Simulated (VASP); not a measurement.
# LiF (Fm-3m) in VASP: notebook

LiF is run at these levels: PBEsol; tasks: elastic constants.

Program: VASP 6.6.1. These are calculated values, not measurements. Logs are shortened: lines on timing, memory, paths and dates and some standing lists are left out, and cuts for length are marked.

## 1. The cell of the first run

It takes space group Fm-3m (No. 225, cubic). The conventional cell has a = 3.811 Å, b = 3.811 Å, c = 3.811 Å, α = 90.00°, β = 90.00°, γ = 90.00°. Within 2.5 Å of Li (site symmetry m-3m) lie 6 F at 1.91 Å. F (site symmetry m-3m) has 6 Li at 1.91 Å within 2.5 Å.

## 2. Elastic constants, PBEsol

File INCAR:

```
SYSTEM = LiF
ALGO     = Normal         ! electronic algorithm
EDIFF    = 1E-8           ! SCF threshold, eV
ENCUT    = 600            ! plane-wave cutoff, eV
GGA      = PS             ! functional
IBRION   = 6              ! ionic algorithm
ISIF     = 3              ! what is computed and relaxed
ISMEAR   = 0              ! smearing method
LASPH    = .TRUE.         ! aspherical terms in the spheres
LCHARG   = .FALSE.        ! write CHGCAR
LREAL    = .FALSE.        ! projectors in reciprocal space
LWAVE    = .FALSE.        ! write WAVECAR
NBANDS   = 12             ! bands
NELM     = 100            ! most SCF steps
NFREE    = 2            
NSW      = 1              ! ionic steps
POTIM    = 0.015          ! step
PREC     = Accurate       ! precision mode
SIGMA    = 0.01           ! smearing width, eV
```

File KPOINTS:

```
k-points
0
G
  10 10 10
  0 0 0
```

File POSCAR:

```
LiF
1.0
    0.0000000000      1.9053142250      1.9053142250
    1.9053142250      0.0000000000      1.9053142250
    1.9053142250      1.9053142250      0.0000000000
Li F
1 1
Direct
    0.0000000000      0.0000000000      0.0000000000
    0.5000000000      0.5000000000      0.5000000000
```

Potentials or basis: VASP PAW PBE potentials, release 64 (Li_sv, F).

Command:

```sh
> cat potpaw_PBE.64/Li_sv/POTCAR potpaw_PBE.64/F/POTCAR > POTCAR
> mpirun -np 1 vasp_std > vasp.out
```

OUTCAR:

```text
SYSTEM = LiF
   EDIFF = 1E-8
   ENCUT = 600
   GGA = PS
   IBRION = 6
   ISIF = 3
   ISMEAR = 0
   LASPH = .TRUE.
   LREAL = .FALSE.
   NELM = 100
   NFREE = 2
   NSW = 1
   POTIM = 0.015
   PREC = Accurate

 ion  position               nearest neighbor table
   1  0.000  0.000  0.000-   2 1.91   2 1.91   2 1.91   2 1.91   2 1.91   2 1.91
   2  0.500  0.500  0.500-   1 1.91   1 1.91   1 1.91   1 1.91   1 1.91   1 1.91

  LATTYP: Found a face centered cubic cell.
 ALAT       =     3.8106284500

  Lattice vectors:

 A1 = (   0.0000000000,   1.9053142250,   1.9053142250)
 A2 = (   1.9053142250,   0.0000000000,   1.9053142250)
 A3 = (   1.9053142250,   1.9053142250,   0.0000000000)

Analysis of symmetry for initial positions (statically):
=====================================================================
 Subroutine PRICEL returns:
 Original cell was already a primitive cell.

 Routine SETGRP: Setting up the symmetry group for a
 face centered cubic supercell.

 Subroutine GETGRP returns: Found 48 space group operations
 (whereof 48 operations were pure point group operations)
 out of a pool of 48 trial point group operations.

The static configuration has the point symmetry O_h .

Analysis of symmetry for dynamics (positions and initial velocities):
=====================================================================
 Subroutine PRICEL returns:
 Original cell was already a primitive cell.

 Routine SETGRP: Setting up the symmetry group for a
 face centered cubic supercell.

 Subroutine GETGRP returns: Found 48 space group operations
 (whereof 48 operations were pure point group operations)
 out of a pool of 48 trial point group operations.

The dynamic configuration has the point symmetry O_h .

 Subroutine INISYM returns: Found 48 space group operations
[... 695 lines left out ...]
      1     -39.7934      2.00000
      2     -19.6333      2.00000
      3      -2.9218      2.00000
      4      -1.1246      2.00000
      5      -0.9800      2.00000
      6      14.5549      0.00000
      7      17.5426      0.00000
      8      20.2346      0.00000
      9      21.8746      0.00000
     10      22.9724      0.00000
     11      37.7425      0.00000
     12      37.8584      0.00000

 [... further k-points ...]

------------------------ aborting loop because EDIFF is reached ----------------------------------------

  FORCE on cell =-STRESS in cart. coord.  units (eV):
  Direction    XX          YY          ZZ          XY          YZ          ZX
  --------------------------------------------------------------------------------------
  -------------------------------------------------------------------------------------
  Total        1.2826298      1.2764950      1.2764950      0.0000000      0.0000000      0.0000000
  in kB      148.5532260    147.8426983    147.8426983      0.0000000      0.0000000      0.0000000
  external PRESSURE =     148.0795409 kB  Pullay stress =       0.0000000 kB
[... 17 lines left out ...]
  FREE ENERGIE OF THE ION-ELECTRON SYSTEM (eV)
  ---------------------------------------------------
  free  energy   TOTEN  =        -9.7552692955 eV

  energy  without entropy=       -9.7552692955  energy(sigma->0) =       -9.75526930

 INTERNAL STRAIN TENSORS FROM STRAINED CELLS
 ============================================

 INTERNAL STRAIN TENSOR FOR ION    1 for displacements in x,y,z  (eV/Angst):
          X           Y           Z          XY          YZ          ZX
  --------------------------------------------------------------------------------
  x     0.00000     0.00000    -0.00000    -0.00000     0.00000     0.00000
  y     0.00000    -0.00000     0.00000     0.00000     0.00000     0.00000
  z    -0.00000     0.00000     0.00000     0.00000     0.00000    -0.00000

 INTERNAL STRAIN TENSORS FROM DISPLACED ATOMS
 ============================================

 INTERNAL STRAIN TENSOR FOR ION    1 for displacements in x,y,z  (eV/Angst):
          X           Y           Z          XY          YZ          ZX
  --------------------------------------------------------------------------------
  x     0.00000     0.00000     0.00000     0.00000     0.00000     0.00000
  y     0.00000     0.00000     0.00000     0.00000     0.00000     0.00000
  z     0.00000     0.00000     0.00000     0.00000     0.00000     0.00000

 INTERNAL STRAIN TENSOR FOR ION    2 for displacements in x,y,z  (eV/Angst):
          X           Y           Z          XY          YZ          ZX
  --------------------------------------------------------------------------------
  x     0.00000     0.00000     0.00000     0.00000     0.00000     0.00000
  y     0.00000     0.00000     0.00000     0.00000     0.00000     0.00000
  z     0.00000     0.00000     0.00000     0.00000     0.00000     0.00000

 Eigenvectors and eigenvalues of the dynamical matrix
 ----------------------------------------------------

   1 f  =   13.242400 THz    83.204452 2PiTHz  441.718910 cm-1    54.766140 meV
             X         Y         Z           dx          dy          dz
      0.000000  0.000000  0.000000     0.000000    0.855222    0.000000
      1.905314  1.905314  1.905314     0.000000   -0.518262    0.000000
[... 21 lines left out ...]
   6 f/i=    0.013986 THz     0.087878 2PiTHz    0.466530 cm-1     0.057842 meV
             X         Y         Z           dx          dy          dz
      0.000000  0.000000  0.000000     0.000000    0.000000   -0.518262
      1.905314  1.905314  1.905314     0.000000    0.000000   -0.855222

--------------------------------------------------------------------------------------------------------

 ELASTIC MODULI CONTR FROM IONIC RELAXATION (kBar)
 Direction    XX          YY          ZZ          XY          YZ          ZX
 --------------------------------------------------------------------------------
 XX           0.0000      0.0000      0.0000      0.0000      0.0000      0.0000
 YY           0.0000      0.0000      0.0000      0.0000      0.0000      0.0000
 ZZ           0.0000      0.0000      0.0000      0.0000      0.0000      0.0000
 XY           0.0000      0.0000      0.0000      0.0000      0.0000      0.0000
 YZ           0.0000      0.0000      0.0000      0.0000      0.0000      0.0000
 ZX           0.0000      0.0000      0.0000      0.0000      0.0000      0.0000
 --------------------------------------------------------------------------------

 TOTAL ELASTIC MODULI (kBar)
 Direction    XX          YY          ZZ          XY          YZ          ZX
 --------------------------------------------------------------------------------
 XX        2413.2491    536.2392    536.2392     -0.0000      0.0000      0.0000
 YY         536.2392   2413.2491    536.2392     -0.0000     -0.0000     -0.0000
 ZZ         536.2392    536.2392   2413.2491      0.0000      0.0000     -0.0000
 XY          -0.0000     -0.0000      0.0000    744.9994      0.0000      0.0000
 YZ           0.0000     -0.0000      0.0000      0.0000    744.9994     -0.0000
 ZX           0.0000     -0.0000     -0.0000      0.0000     -0.0000    744.9994
 --------------------------------------------------------------------------------
```

It took 3.6 min on 1 thread of Intel Xeon Platinum 8488C (Sapphire Rapids), shared host; peak memory 0.22 GiB.

What came out:

* Elastic constants C11, C12, C44: 256, 68, 74 GPa
* Voigt bulk modulus: 131 GPa
* Highest phonon frequency at Γ, LO-TO splitting left out: 442 cm⁻¹

Phonon frequencies in cm⁻¹ (negative: imaginary):
| q point | frequencies |
| --- | --- |
| (0.000, 0.000, 0.000) | 0 0 0 442 442 442 |

Elastic tensor in Voigt notation (GPa, in the Cartesian axes of the cell as first typed):
```
256  68  68   0   0   0
 68 256  68   0   0   0
 68  68 256   0   0   0
  0   0   0  74   0   0
  0   0   0   0  74   0
  0   0   0   0   0  74
```

Clamped-ion elastic tensor (GPa):
```
256  68  68   0   0   0
 68 256  68   0   0   0
 68  68 256   0   0   0
  0   0   0  74   0   0
  0   0   0   0  74   0
  0   0   0   0   0  74
```

Note on the elastic constants: the cell is under a pressure of 14.8 GPa, the mean of the first three numbers on OUTCAR's first "in kB" line. That line isn't among those quoted here. With IBRION = 6, VASP's tables follow a convention in which the nine constants of the upper-left block (C11, C12, …, C33) lack the cell's pressure, while stability, moduli and sound speeds follow from the slopes of stress against strain, which include it. So 14.8 GPa was added to those nine, and the others, such as C44, are unchanged. That makes C11 256 GPa in place of 241, and the Voigt bulk modulus 131 GPa in place of 116. The table in the OUTCAR excerpt is as VASP printed it.

Caveat: the cell is under stress, which shifts elastic constants; the cutoff is under 1.25 times the usual one of these potentials, so pressure, stress and relaxed cells hold a basis-set (Pulay) error; the PAW data sets were made with another functional, which shifts forces and pressure a little.

## 3. Elastic constants, PBEsol

This run uses another cell than the first one, of 7.21 Å³/atom.

File INCAR:

```
PREC     = Accurate       # precision mode
ENCUT    = 600            # plane-wave cutoff, eV
EDIFF    = 1E-8           # SCF threshold, eV
ISMEAR   = 0              # smearing method
SIGMA    = 0.01           # smearing width, eV
LREAL    = False          # projectors in reciprocal space
LASPH    = True           # aspherical terms in the spheres
NELM     = 100            # most SCF steps
ALGO     = Normal         # electronic algorithm
ISIF     = 3              # what is computed and relaxed
LWAVE    = False          # write WAVECAR
LCHARG   = False          # write CHGCAR
GGA      = PS             # functional
NBANDS   = 12             # bands
IBRION   = 6              # ionic algorithm
NFREE    = 2            
POTIM    = 0.015          # step
NSW      = 1              # ionic steps
```

File KPOINTS:

```
regular mesh
0
Gamma
  10 10 10
```

File POSCAR:

```
LiF
1.0
    0.0000000000      1.9317728368      1.9317728368
    1.9317728368      0.0000000000      1.9317728368
    1.9317728368      1.9317728368      0.0000000000
Li F
1 1
Direct
    0.0000000000      0.0000000000      0.0000000000
    0.5000000000      0.5000000000      0.5000000000
```

Potentials or basis: VASP PAW PBE potentials, release 64 (Li_sv, F).

Command:

```sh
> cat potpaw_PBE.64/Li_sv/POTCAR potpaw_PBE.64/F/POTCAR > POTCAR
> mpirun -np 1 vasp_std > vasp.out
```

OUTCAR:

```text
PREC = Accurate
   ENCUT = 600
   EDIFF = 1E-8
   ISMEAR = 0
   LREAL = False
   LASPH = True
   NELM = 100
   ISIF = 3
   GGA = PS
   IBRION = 6
   NFREE = 2
   POTIM = 0.015
   NSW = 1

 ion  position               nearest neighbor table
   1  0.000  0.000  0.000-   2 1.93   2 1.93   2 1.93   2 1.93   2 1.93   2 1.93
   2  0.500  0.500  0.500-   1 1.93   1 1.93   1 1.93   1 1.93   1 1.93   1 1.93

  LATTYP: Found a face centered cubic cell.
 ALAT       =     3.8635456736

  Lattice vectors:

 A1 = (   0.0000000000,   1.9317728368,   1.9317728368)
 A2 = (   1.9317728368,   0.0000000000,   1.9317728368)
 A3 = (   1.9317728368,   1.9317728368,   0.0000000000)

Analysis of symmetry for initial positions (statically):
=====================================================================
 Subroutine PRICEL returns:
 Original cell was already a primitive cell.

 Routine SETGRP: Setting up the symmetry group for a
 face centered cubic supercell.

 Subroutine GETGRP returns: Found 48 space group operations
 (whereof 48 operations were pure point group operations)
 out of a pool of 48 trial point group operations.

The static configuration has the point symmetry O_h .

Analysis of symmetry for dynamics (positions and initial velocities):
=====================================================================
 Subroutine PRICEL returns:
 Original cell was already a primitive cell.

 Routine SETGRP: Setting up the symmetry group for a
 face centered cubic supercell.

 Subroutine GETGRP returns: Found 48 space group operations
 (whereof 48 operations were pure point group operations)
 out of a pool of 48 trial point group operations.

The dynamic configuration has the point symmetry O_h .

 Subroutine INISYM returns: Found 48 space group operations
 (whereof 48 operations are pure point group operations),
 and found     1 'primitive' translations

----------------------------------------------------------------------------------------

                                     Primitive cell

  volume of cell :      14.4178

  direct lattice vectors                    reciprocal lattice vectors
     0.000000000  1.931772837  1.931772837    -0.258829605  0.258829605  0.258829605
     1.931772837  0.000000000  1.931772837     0.258829605 -0.258829605  0.258829605
     1.931772837  1.931772837  0.000000000     0.258829605  0.258829605 -0.258829605

  length of vectors
     2.731939345  2.731939345  2.731939345     0.448306026  0.448306026  0.448306026

  position of ions in fractional coordinates (direct lattice)
     0.000000000  0.000000000  0.000000000
     0.500000000  0.500000000  0.500000000

  ion indices of the primitive-cell ions
   primitive index   ion index
                 1           1
                 2           2

[... 306 lines left out ...]
  ---------------------------------------------------
  ext. energy  EPLUGINS =         0.00000000
  ---------------------------------------------------
  free energy    TOTEN  =        -9.80303803 eV

  energy without entropy =       -9.80303803  energy(sigma->0) =       -9.80303803

 E-fermi :  -0.2108     XC(G=0): -10.8435

 val. band max:       -0.2937629976   @ k =   0.0000   0.0000   0.0000
 cond. band min:       9.8130024413   @ k =   0.0000   0.0000   0.0000
 fundamental gap:     10.1067654390
 Fermi energy:        -0.2108390227

 k-point     1 :       0.0000    0.0000    0.0000
  band No.  band energies     occupation
      1     -40.2757      2.00000
      2     -20.5271      2.00000
      3      -0.2942      2.00000
      4      -0.2938      2.00000
      5      -0.2938      2.00000
      6       9.8130      0.00000
      7      24.9858      0.00000
      8      24.9858      0.00000
      9      25.0575      0.00000
     10      25.1570      0.00000
     11      25.2268      0.00000
     12      25.2268      0.00000
[... 331 lines left out ...]
 k-point    24 :       0.4000    0.3000    0.0000
  band No.  band energies     occupation
      1     -40.1640      2.00000
      2     -19.8505      2.00000
      3      -3.0725      2.00000
      4      -1.3596      2.00000
      5      -1.2231      2.00000
      6      13.8279      0.00000
      7      16.9948      0.00000
      8      19.4637      0.00000
      9      21.0997      0.00000
     10      22.1791      0.00000
     11      36.4494      0.00000
     12      36.7495      0.00000

 [... further k-points ...]

------------------------ aborting loop because EDIFF is reached ----------------------------------------

  FORCE on cell =-STRESS in cart. coord.  units (eV):
  Direction    XX          YY          ZZ          XY          YZ          ZX
  --------------------------------------------------------------------------------------
  -------------------------------------------------------------------------------------
  Total        0.8745243      0.8692378      0.8692378      0.0000000      0.0000000      0.0000000
  in kB       97.1816608     96.5941967     96.5941967      0.0000000      0.0000000      0.0000000
  external PRESSURE =      96.7900181 kB  Pullay stress =       0.0000000 kB
[... 17 lines left out ...]
  FREE ENERGIE OF THE ION-ELECTRON SYSTEM (eV)
  ---------------------------------------------------
  free  energy   TOTEN  =        -9.8030380347 eV

  energy  without entropy=       -9.8030380347  energy(sigma->0) =       -9.80303803

 INTERNAL STRAIN TENSORS FROM STRAINED CELLS
 ============================================

 INTERNAL STRAIN TENSOR FOR ION    1 for displacements in x,y,z  (eV/Angst):
          X           Y           Z          XY          YZ          ZX
  --------------------------------------------------------------------------------
  x     0.00000    -0.00000    -0.00000     0.00000     0.00000     0.00000
  y     0.00000    -0.00000     0.00000     0.00000    -0.00000    -0.00000
  z     0.00000     0.00000    -0.00000     0.00000     0.00000    -0.00000

 INTERNAL STRAIN TENSORS FROM DISPLACED ATOMS
 ============================================

 INTERNAL STRAIN TENSOR FOR ION    1 for displacements in x,y,z  (eV/Angst):
          X           Y           Z          XY          YZ          ZX
  --------------------------------------------------------------------------------
  x     0.00000     0.00000     0.00000     0.00000     0.00000     0.00000
  y     0.00000     0.00000     0.00000     0.00000     0.00000     0.00000
  z     0.00000     0.00000     0.00000     0.00000     0.00000     0.00000

 INTERNAL STRAIN TENSOR FOR ION    2 for displacements in x,y,z  (eV/Angst):
          X           Y           Z          XY          YZ          ZX
  --------------------------------------------------------------------------------
  x     0.00000     0.00000     0.00000     0.00000     0.00000     0.00000
  y     0.00000     0.00000     0.00000     0.00000     0.00000     0.00000
  z     0.00000     0.00000     0.00000     0.00000     0.00000     0.00000

 Eigenvectors and eigenvalues of the dynamical matrix
 ----------------------------------------------------

   1 f  =   12.156065 THz    76.378809 2PiTHz  405.482683 cm-1    50.273423 meV
             X         Y         Z           dx          dy          dz
      0.000000  0.000000  0.000000     0.000000    0.854749    0.000000
      1.931773  1.931773  1.931773    -0.000000   -0.519041    0.000000
[... 21 lines left out ...]
   6 f/i=    0.001769 THz     0.011114 2PiTHz    0.059001 cm-1     0.007315 meV
             X         Y         Z           dx          dy          dz
      0.000000  0.000000  0.000000    -0.433761    0.285052    0.000000
      1.931773  1.931773  1.931773    -0.714312    0.469420    0.000000

--------------------------------------------------------------------------------------------------------

 ELASTIC MODULI CONTR FROM IONIC RELAXATION (kBar)
 Direction    XX          YY          ZZ          XY          YZ          ZX
 --------------------------------------------------------------------------------
 XX           0.0000      0.0000      0.0000      0.0000      0.0000      0.0000
 YY           0.0000      0.0000      0.0000      0.0000      0.0000      0.0000
 ZZ           0.0000      0.0000      0.0000      0.0000      0.0000      0.0000
 XY           0.0000      0.0000      0.0000      0.0000      0.0000      0.0000
 YZ           0.0000      0.0000      0.0000      0.0000      0.0000      0.0000
 ZX           0.0000      0.0000      0.0000      0.0000      0.0000      0.0000
 --------------------------------------------------------------------------------

 TOTAL ELASTIC MODULI (kBar)
 Direction    XX          YY          ZZ          XY          YZ          ZX
 --------------------------------------------------------------------------------
 XX        2044.9390    506.8091    506.8091     -0.0000     -0.0000      0.0000
 YY         506.8091   2044.9390    506.8091     -0.0000     -0.0000     -0.0000
 ZZ         506.8091    506.8091   2044.9390      0.0000     -0.0000     -0.0000
 XY          -0.0000     -0.0000      0.0000    705.3035      0.0000      0.0000
 YZ          -0.0000     -0.0000     -0.0000      0.0000    705.3035      0.0000
 ZX           0.0000     -0.0000     -0.0000      0.0000      0.0000    705.3035
 --------------------------------------------------------------------------------
```

It took 4.4 min on 1 thread of Intel Xeon Platinum 8488C (Sapphire Rapids), shared host; peak memory 0.22 GiB.

Results:

```
Elastic constants C11, C12, C44                         : 214, 60, 71 GPa
Voigt bulk modulus                                      : 112 GPa
Highest phonon frequency at Γ, LO-TO splitting left out : 405 cm⁻¹
```

Phonon frequencies in cm⁻¹ (negative: imaginary):
| q point | frequencies |
| --- | --- |
| (0.000, 0.000, 0.000) | 0 0 0 405 405 405 |

Elastic tensor in Voigt notation (GPa, in the Cartesian axes of the cell as first typed):
```
214  60  60   0   0   0
 60 214  60   0   0   0
 60  60 214   0   0   0
  0   0   0  71   0   0
  0   0   0   0  71   0
  0   0   0   0   0  71
```

Clamped-ion elastic tensor (GPa):
```
214  60  60   0   0   0
 60 214  60   0   0   0
 60  60 214   0   0   0
  0   0   0  71   0   0
  0   0   0   0  71   0
  0   0   0   0   0  71
```

Note on the elastic constants: here the cell is under a pressure of 9.7 GPa, so 9.7 GPa was added to the nine constants of the upper-left block (C11, C12, …, C33). The stress quoted in this step is from later in the run. That makes C11 214 GPa in place of 204, and the Voigt bulk modulus 112 GPa in place of 102. The table in the OUTCAR excerpt is as VASP printed it.

Caveat: the cell is under stress, which shifts elastic constants; the cutoff is under 1.25 times the usual one of these potentials, so pressure, stress and relaxed cells hold a basis-set (Pulay) error; the PAW data sets were made with another functional, which shifts forces and pressure a little.
